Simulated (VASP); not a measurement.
Input of a VASP 6.6.1 run:

INCAR

```
PREC     = Accurate       # precision mode
ENCUT    = 600            # plane-wave cutoff, eV
EDIFF    = 1E-7           # SCF threshold, eV
ISMEAR   = 0              # smearing method
SIGMA    = 0.1            # smearing width, eV
LREAL    = F              # projectors in reciprocal space
LASPH    = T              # aspherical terms in the spheres
NELM     = 100            # most SCF steps
ALGO     = Normal         # electronic algorithm
ISIF     = 3              # what is computed and relaxed
LWAVE    = F              # write WAVECAR
LCHARG   = F              # write CHGCAR
GGA      = PE             # functional
IBRION   = 2              # ionic algorithm
NSW      = 80             # ionic steps
EDIFFG   = -0.025         # ionic threshold
```

KPOINTS

```
regular mesh
0
Gamma
  4 2 1
```

The input POSCAR:

```
SiTe
1.0
    1.8478008777     -3.2684163927     -0.0721046473
   -5.8801019712     -3.4628098463      0.0079289244
    0.1277452173     -0.1920340823    -12.3221031842
Si Te
4 4
Direct
    0.0091211042     -0.0000203170      0.1798468394
    0.5235271512      0.4986006135      0.1851403613
   -0.0078571817      0.0105119169      0.8132215831
    0.4896209635      0.4993876512      0.8221463927
    0.5024893086      0.8261822577      0.3104084966
    1.0199914528      0.3302362298      0.3069152219
    0.9712124437      0.6749432072      0.6887025460
    0.4918947578      0.1601584408      0.6936185590
```

Potentials or basis: VASP PAW PBE potentials, release 64 (Si, Te).

The run is started by

```console
$ cat potpaw_PBE.64/Si/POTCAR potpaw_PBE.64/Te/POTCAR > POTCAR
$ mpirun -np 1 vasp_std > vasp.out
```

Task: What does it give for the relaxed cell?

Result: a = 3.888 Å, b = 6.600 Å, c = 12.926 Å, α = 89.66°, β = 88.50°, γ = 90.00°.

Task: Estimate the relaxed volume.

Result: 41.45 Å³/atom.

Task: Estimate the band gap on the k mesh.

Result: 1.53 eV.

Forces in eV/Å, atoms in the order of the input:
```
Si  -0.006  0.003 -0.017
Si   0.016 -0.007  0.001
Si   0.000  0.001  0.008
Si   0.000  0.000 -0.004
Te  -0.002  0.016  0.006
Te  -0.005 -0.012  0.008
Te  -0.008  0.014  0.004
Te   0.004 -0.013 -0.005
```

Caveat: the k points lie up to 0.49 Å⁻¹ apart in the final cell; spin-orbit coupling is left out, which moves the levels of the heavy elements. A k mesh can miss the band edges.

Cost: the PBE cell relaxation behind this (8 atoms in its input) took 36 min of wall time on one MPI rank of Intel Xeon Platinum 8375C (Ice Lake). The host was shared with other jobs.
